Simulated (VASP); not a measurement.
# TaH in VASP: further runs

TaH is run at these levels: PBE; tasks: single point.

Program: VASP 6.6.1. These are calculated values, not measurements. Logs are shortened: lines on timing, memory, paths and dates and some standing lists are left out, and cuts for length are marked.

## Step 1: The cell of the first run

It takes space group Pnma (No. 62, orthorhombic). Conventional cell: a = 4.919 Å, b = 3.418 Å, c = 4.916 Å, α = 90.00°, β = 90.00°, γ = 90.00°. Ta (site symmetry m) has 4 H at 1.94 to 1.95 Å within 2.6 Å. H (site symmetry m) has 4 Ta at 1.94 to 1.95 Å and 2 H at 2.41 Å within 2.6 Å.

The cell was generated, and may not be a known phase.

## Step 2: Single point, PBE

The input, INCAR:

```
SYSTEM = TaH
PREC = Accurate
ENCUT = 520
EDIFF = 1E-6
ISMEAR = 0
SIGMA = 0.2
LREAL = .FALSE.
LASPH = .TRUE.
NELM = 80
ALGO = Normal
ISIF = 2
LWAVE = .FALSE.
LCHARG = .FALSE.
GGA = PE
NBANDS = 34
```

The input, KPOINTS:

```
regular mesh
0
G
  3 4 4
  0 0 0
```

The input, POSCAR:

```
TaH
1.0
    4.9194523266      0.0000000000      0.0000000000
    0.0000000000      3.4181824227      0.0000000000
    0.0000000000      0.0000000000      4.9159608952
Ta H
4 4
Direct
    0.7424136570      0.2500000000      0.4967493856
    0.2575863430      0.7500000000      0.5032506144
    0.7575863430      0.7500000000      0.9967493856
    0.2424136570      0.2500000000      0.0032506144
    0.6170789648      0.2500000000      0.8732046847
    0.3829210352      0.7500000000      0.1267953153
    0.8829210352      0.7500000000      0.3732046847
    0.1170789648      0.2500000000      0.6267953153
```

Potentials or basis: VASP PAW PBE potentials, release 64 (Ta_pv, H).

The run is started by

```sh
$ cat potpaw_PBE.64/Ta_pv/POTCAR potpaw_PBE.64/H/POTCAR > POTCAR
$ mpirun -np 1 vasp_std > vasp.out
```

OUTCAR:

```text
SYSTEM = TaH
   PREC = Accurate
   ENCUT = 520
   EDIFF = 1E-6
   ISMEAR = 0
   LREAL = .FALSE.
   LASPH = .TRUE.
   NELM = 80
   ISIF = 2
   GGA = PE

 ion  position               nearest neighbor table
   1  0.742  0.250  0.497-   7 1.94   7 1.94   5 1.95   8 1.95   2 2.93   2 2.93   3 2.99   3 2.99
                             3 2.99   3 2.99   2 3.06   2 3.06   4 3.45   4 3.45   4 3.50   4 3.50
   2  0.258  0.750  0.503-   8 1.94   8 1.94   6 1.95   7 1.95   1 2.93   1 2.93   4 2.99   4 2.99
                             4 2.99   4 2.99   1 3.06   1 3.06   3 3.45   3 3.45   3 3.50   3 3.50
   3  0.758  0.750  0.997-   5 1.94   5 1.94   7 1.95   6 1.95   4 2.93   4 2.93   1 2.99   1 2.99
                             1 2.99   1 2.99   4 3.06   4 3.06   2 3.45   2 3.45   2 3.50   2 3.50
   4  0.242  0.250  0.003-   6 1.94   6 1.94   8 1.95   5 1.95   3 2.93   3 2.93   2 2.99   2 2.99
                             2 2.99   2 2.99   3 3.06   3 3.06   1 3.45   1 3.45   1 3.50   1 3.50
   5  0.617  0.250  0.873-   3 1.94   3 1.94   1 1.95   4 1.95
   6  0.383  0.750  0.127-   4 1.94   4 1.94   2 1.95   3 1.95
   7  0.883  0.750  0.373-   1 1.94   1 1.94   3 1.95   2 1.95
   8  0.117  0.250  0.627-   2 1.94   2 1.94   4 1.95   1 1.95

  LATTYP: Found a simple orthorhombic cell.
 ALAT       =     3.4181824227
 B/A-ratio  =     1.4381797948
 C/A-ratio  =     1.4392012240

  Lattice vectors:

 A1 = (   0.0000000000,   3.4181824227,   0.0000000000)
 A2 = (   0.0000000000,   0.0000000000,   4.9159608952)
 A3 = (   4.9194523266,   0.0000000000,   0.0000000000)

Analysis of symmetry for initial positions (statically):
=====================================================================
 Subroutine PRICEL returns:
 Original cell was already a primitive cell.

 Routine SETGRP: Setting up the symmetry group for a
 simple orthorhombic supercell.

 Subroutine GETGRP returns: Found  8 space group operations
 (whereof  2 operations were pure point group operations)
 out of a pool of  8 trial point group operations.

The static configuration has the point symmetry S_2 .
 The point group associated with its full space group is D_2h.

Analysis of symmetry for dynamics (positions and initial velocities):
=====================================================================
 Subroutine PRICEL returns:
 Original cell was already a primitive cell.

 Routine SETGRP: Setting up the symmetry group for a
 simple orthorhombic supercell.

 Subroutine GETGRP returns: Found  8 space group operations
 (whereof  2 operations were pure point group operations)
 out of a pool of  8 trial point group operations.

The dynamic configuration has the point symmetry S_2 .
[... 114 lines left out ...]
   TEBEG  =    0.0;   TEEND  =   0.0 temperature during run
   PSTRESS=    0.0 pullay stress
   NELECT =      48.0000    total number of electrons
   NUPDOWN=      -1.0000    fix difference up-down
   EMIN   =  10.00;   EMAX   =-10.00  energy-range for DOS
   EFERMI =   0.00;   METHOD = LEGACY
   ISMEAR =     0;   SIGMA  =   0.20  broadening in eV -4-tet -1-fermi 0-gaus
   EFERMI_NEDOS =   21; number of points for ismear=-14 and -15
   IALGO  =     38    algorithm
   IMIX   =      4    mixing-type and parameters
     AMIX     =   0.40;   BMIX     =  1.00
     AMIX_MAG =   1.60;   BMIX_MAG =  1.00
  volume/ion in A,a.u.               =      10.33        69.73
  Fermi-wavevector in a.u.,A,eV,Ry     =   1.365783  2.580956 25.379815  1.865364
  Thomas-Fermi vector in A             =   2.491981
   LORBIT       =      0    0 simple, 1 ext, 2 COOP (PROOUT), +10 PAW based schemes
   GGA     = PE    functional components
   LHFCALC =     F    Hartree Fock is set to
   AEXX    =    0.0000 exact exchange contribution
   IVDW    =     0    specifies the selected vdW correction
   LEPSILON=     F    determine dielectric tensor
   LRPA    =     F    only Hartree local field effects (RPA)
 non-spin polarized calculation
 Gauss-broadening in eV      SIGMA  =   0.20
  energy-cutoff  :      520.00
  volume of cell :       82.66
 maximum number of plane-waves:      2246
 NGX is ok and might be reduce to    40
   NGX = 19   NGY = 13   NGZ = 19

 number of electron      48.0000001 magnetization

 Free energy of the ion-electron system (eV)
  ---------------------------------------------------
  ext. energy  EPLUGINS =         0.00000000
  ---------------------------------------------------
  free energy    TOTEN  =       -61.85246526 eV

  energy without entropy =      -61.82155926  energy(sigma->0) =      -61.83701226

 E-fermi :   5.8306     XC(G=0): -12.4067

 val. band max:        5.7533272074   @ k =   0.3333   0.0000   0.0000
 cond. band min:       5.8572941182   @ k =   0.3333   0.0000   0.2500
 fundamental gap:      0.1039669107
 Fermi energy:         5.8305935400

 k-point     1 :       0.0000    0.0000    0.0000
  band No.  band energies     occupation
      1     -29.1024      2.00000
      2     -29.0991      2.00000
      3     -28.8571      2.00000
      4     -28.8569      2.00000
      5     -28.8245      2.00000
      6     -28.5402      2.00000
[... 655 lines left out ...]
     33      11.3759      0.00000
     34      11.4276      0.00000

------------------------ aborting loop because EDIFF is reached ----------------------------------------

  FORCE on cell =-STRESS in cart. coord.  units (eV):
  Direction    XX          YY          ZZ          XY          YZ          ZX
  --------------------------------------------------------------------------------------
  -------------------------------------------------------------------------------------
  Total        0.1012375     -0.0574911     -0.2510592      0.0000000      0.0000000      0.0000000
  in kB        1.9621477     -1.1142713     -4.8659357      0.0000000      0.0000000      0.0000000
  external PRESSURE =      -1.3393531 kB  Pullay stress =       0.0000000 kB

 VOLUME and BASIS-vectors are now :
 -----------------------------------------------------------------------------
  energy-cutoff  :      520.00
  volume of cell :       82.66
      direct lattice vectors                 reciprocal lattice vectors
     4.919452327  0.000000000  0.000000000     0.203274660  0.000000000  0.000000000
     0.000000000  3.418182423  0.000000000     0.000000000  0.292553140  0.000000000
     0.000000000  0.000000000  4.915960895     0.000000000  0.000000000  0.203419031

 POSITION                                       TOTAL-FORCE (eV/Angst)
 -----------------------------------------------------------------------------------
      3.65227      0.85455      2.44200         0.020685     -0.000000      0.015605
      1.26718      2.56364      2.47396        -0.020685     -0.000000     -0.015605
      3.72691      2.56364      4.89998        -0.020685     -0.000000      0.015605
      1.19254      0.85455      0.01598         0.020685     -0.000000     -0.015605
      3.03569      0.85455      4.29264         0.006593     -0.000000     -0.011634
      1.88376      2.56364      0.62332        -0.006593      0.000000      0.011634
      4.34349      2.56364      1.83466        -0.006593     -0.000000     -0.011634
      0.57596      0.85455      3.08130         0.006593     -0.000000      0.011634
 -----------------------------------------------------------------------------------
    total drift:                               -0.000000      0.000000     -0.000000

  FREE ENERGIE OF THE ION-ELECTRON SYSTEM (eV)
  ---------------------------------------------------
  free  energy   TOTEN  =       -61.8524652572 eV

  energy  without entropy=      -61.8215592625  energy(sigma->0) =      -61.83701226
```

It took 30 s on 1 thread of AMD EPYC 9R45 (Zen 5), shared host; peak memory 0.17 GiB.

Results:

```
Free energy            : -61.8525 eV
Pressure               : -0.1 GPa
Largest force          : 0.026 eV/Å
Band gap on the k mesh : zero (bands 24 and 25 overlap by 0.51 eV)
```

Forces in eV/Å, atoms in the order of the input:
```
Ta   0.021  0.000  0.016
Ta  -0.021  0.000 -0.016
Ta  -0.021  0.000  0.016
Ta   0.021  0.000 -0.016
H    0.007  0.000 -0.012
H   -0.007  0.000  0.012
H   -0.007  0.000 -0.012
H    0.007  0.000  0.012
```

Levels at points of the mesh, in eV from the Fermi level:
| k point | band 22 | band 23 | band 24 | band 25 | band 26 | band 27 |
| --- | --- | --- | --- | --- | --- | --- |
| (0.00, 0.00, 0.00) | -0.51 | -0.22 | -0.14 | 1.92 | 2.00 | 2.01 |
| (0.00, 0.50, 0.00) | -1.69 | -0.33 | -0.33 | -0.21 | -0.21 | 1.73 |
| (0.00, 0.00, 0.50) | -1.33 | -0.42 | -0.42 | 0.12 | 0.12 | 1.73 |
| (0.00, 0.50, 0.50) | -1.88 | -1.75 | -1.75 | 1.80 | 1.80 | 2.22 |

Caveat: the k points lie up to 0.46 Å⁻¹ apart, too coarse for converged energies and pressures of a metal; spin-orbit coupling is left out, which moves the levels of the heavy elements.

## Step 3: Single point, PBE

The input, INCAR:

```
SYSTEM = TaH
PREC     = Accurate       ! precision mode
ENCUT    = 520            ! plane-wave cutoff, eV
EDIFF    = 1E-6           ! SCF threshold, eV
ISMEAR   = 0              ! smearing method
SIGMA    = 0.2            ! smearing width, eV
LREAL    = .False.        ! projectors in reciprocal space
LASPH    = .True.         ! aspherical terms in the spheres
NELM     = 100            ! most SCF steps
ALGO     = Normal         ! electronic algorithm
ISIF     = 2              ! what is computed and relaxed
LWAVE    = .False.        ! write WAVECAR
LCHARG   = .False.        ! write CHGCAR
GGA      = PE             ! functional
NBANDS   = 34             ! bands
```

The input, KPOINTS:

```
Automatic mesh
0
Gamma
  6 4 4
  0 0 0
```

The input, POSCAR:

```
TaH
1.0
    0.0005129725      3.4045851693      0.0000401630
   -0.0020537336      0.0000994894      4.9154362261
    4.9368454370      0.0004980957     -0.0022605008
Ta H
4 4
Direct
    0.2499810820      0.4964000772      0.7437012984
    0.7500102369      0.5035953416      0.2563152500
    0.7500180467      0.9962858894      0.7563029702
    0.2499791803      0.0037116371      0.2436831395
    0.2500782597      0.8709741046      0.6148636727
    0.7499321404      0.1290191146      0.3851167696
    0.7499383181      0.3711873725      0.8847721401
    0.2500627359      0.6288264630      0.1152447595
```

Potentials or basis: VASP PAW PBE potentials, release 64 (Ta_pv, H).

The run is started by

```sh
$ cat potpaw_PBE.64/Ta_pv/POTCAR potpaw_PBE.64/H/POTCAR > POTCAR
$ mpirun -np 1 vasp_std > vasp.out
```

It took 81 s on 1 thread of AMD EPYC 9R45 (Zen 5), shared host; peak memory 0.23 GiB.

Results (log left out):

| Item | Value |
| --- | --- |
| Free energy | -61.8280 eV |
| Pressure | 0.2 GPa |
| Largest force | 0.018 eV/Å |
| Band gap on the k mesh | zero (bands 24 and 25 overlap by 0.62 eV) |

Forces on the atoms (eV/Å):
```
Ta  -0.018  0.000 -0.003
Ta   0.017  0.000  0.003
Ta   0.017  0.000 -0.002
Ta  -0.017  0.000  0.003
H    0.006  0.000 -0.003
H   -0.005  0.000  0.003
H   -0.005  0.000 -0.004
H    0.004  0.000  0.004
```

Stress tensor (GPa, compression positive):
```
 0.33 -0.02  0.03
-0.02  0.30  0.00
 0.03  0.00  0.09
```

Levels at points of the mesh, in eV from the Fermi level:
| k point | band 20 | band 21 | band 22 | band 23 | band 24 | band 25 | band 26 | band 27 | band 28 | band 29 |
| --- | --- | --- | --- | --- | --- | --- | --- | --- | --- | --- |
| (0.00, 0.00, 0.00) | -1.81 | -1.46 | -0.68 | -0.31 | -0.27 | 1.72 | 1.84 | 1.85 | 2.53 | 2.68 |
| (0.50, 0.00, 0.00) | -2.05 | -1.80 | -1.80 | -0.48 | -0.48 | -0.36 | -0.36 | 1.59 | 1.59 | 3.21 |
| (0.00, 0.50, 0.00) | -1.57 | -1.41 | -1.41 | -0.55 | -0.54 | 0.03 | 0.03 | 1.53 | 1.53 | 1.91 |
| (0.50, 0.50, 0.00) | -2.48 | -2.00 | -2.00 | -1.87 | -1.87 | 1.68 | 1.68 | 2.11 | 2.11 | 3.14 |
| (0.00, 0.00, 0.50) | -1.75 | -1.39 | -1.39 | -0.63 | -0.63 | -0.01 | -0.01 | 1.48 | 1.49 | 1.87 |
| (0.50, 0.00, 0.50) | -3.07 | -1.91 | -1.91 | -1.91 | -1.91 | 1.89 | 1.89 | 1.89 | 1.90 | 3.16 |
| (0.00, 0.50, 0.50) | -2.08 | -0.69 | -0.68 | -0.15 | -0.14 | -0.09 | -0.09 | 0.25 | 0.26 | 1.72 |
| (0.50, 0.50, 0.50) | -3.48 | -1.35 | -1.34 | -1.34 | -1.34 | 2.30 | 2.30 | 2.31 | 2.31 | 3.17 |

Caveat: spin-orbit coupling is left out, which moves the levels of the heavy elements.

The gap in the log of VASP goes by the Fermi energy; the results here count the filled bands.